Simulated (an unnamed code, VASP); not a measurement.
**Two plane-wave programs on Ge**

File INCAR:

```
ALGO = Normal
EDIFF = 1E-6
ENCUT = 500
GGA = PS
GGA_COMPAT = False
ISIF = 2
ISMEAR = 0
LASPH = True
LCHARG = False
LREAL = False
LWAVE = False
NBANDS = 36
NELM = 120
PREC = Accurate
SIGMA = 0.1
```

KPOINTS

```
k-points
0
Gamma
  6 6 4
```

The input POSCAR:

```
Ge
1.0
    3.9975642001      0.0000000000      0.0000000000
   -1.9987821000      3.4619921505      0.0000000000
    0.0000000000      0.0000000000      6.5941587866
Ge
4
Direct
    0.3333333333      0.6666666667     -0.0001500195
    0.6666666667      0.3333333333      0.4998499805
    0.3333333333      0.6666666667      0.3741500195
    0.6666666667      0.3333333333      0.8741500195
```

Input for the unnamed code:

```yaml
crystal:
  lattice:
    - [3.9975642001, 0.0, 0.0]
    - [-1.9987821, 3.4619921505, 0.0]
    - [0.0, 0.0, 6.5941587866]
  atoms:
    - { symbol: Ge, position: [0.3333333333, 0.6666666667, -0.0001500195] }
    - { symbol: Ge, position: [0.6666666667, 0.3333333333, 0.4998499805] }
    - { symbol: Ge, position: [0.3333333333, 0.6666666667, 0.3741500195] }
    - { symbol: Ge, position: [0.6666666667, 0.3333333333, 0.8741500195] }
basis:
  ecutwfc: 420
kpoints:
  mp_grid: { grid: [6, 6, 4] }
hamiltonian:
  xc: pbesol
  pseudopotentials: { kind: paw, paw: { folder: soft_1 } }
scf:
  occupations: { method: gaussian, width: 0.1 }
output:
  forces: true
  stress: true
  eigenvalues: true
```

Alike in both runs: task single point; functional PBEsol; k mesh 6 × 6 × 4; occupations gaussian, width 0.1 eV; no spin polarisation.

```csv
,VASP,unnamed code
version,VASP 6.6.1,unnamed code
potentials or method,"VASP PAW PBE potentials, release 64 (Ge_d)","scalar-relativistic, plane waves, PAW"
plane-wave cutoff (eV),500,420
valence electrons in the cell,56,56
```

VASP gave:

| Property | Result |
| --- | --- |
| gap on the k mesh at the Fermi level (eV) | 0.09 |
| least direct gap on the mesh (eV) | 0.15 |
| pressure (GPa) | -0.1 |
| traceless stress, the component that is largest in VASP (GPa) | -0.39 |

Problem. Which values does the unnamed code return?

Solution. gap on the k mesh at the Fermi level (eV): 0.09; least direct gap on the mesh (eV): 0.16; pressure (GPa): 0.1; traceless stress, the component that is largest in VASP (GPa): -0.40.

VASP's potentials were made for PBE, not for PBEsol, and the unnamed code warns of the same on its side. With one functional, cell and mesh, what is left measures potentials, basis and numerics.

Run times:

|  | unnamed code | VASP |
| --- | --- | --- |
| wall time | 1.5 s | not given |
| run on | 3 threads | 1 core |
| processor | Intel Xeon at 2.3 GHz | Intel Xeon 8481C |
| launch command | `dft run input.yaml --threads 3 --pin off --max-ram 6144MiB --backend cpu --events-out ev --progress --plain --runs-dir out` | `mpirun -np 1 vasp_std > vasp.out` |

Each time is that of a single run on a host shared with other jobs, which can slow it. A time includes anything else that the run computed. The unnamed code was a development build.
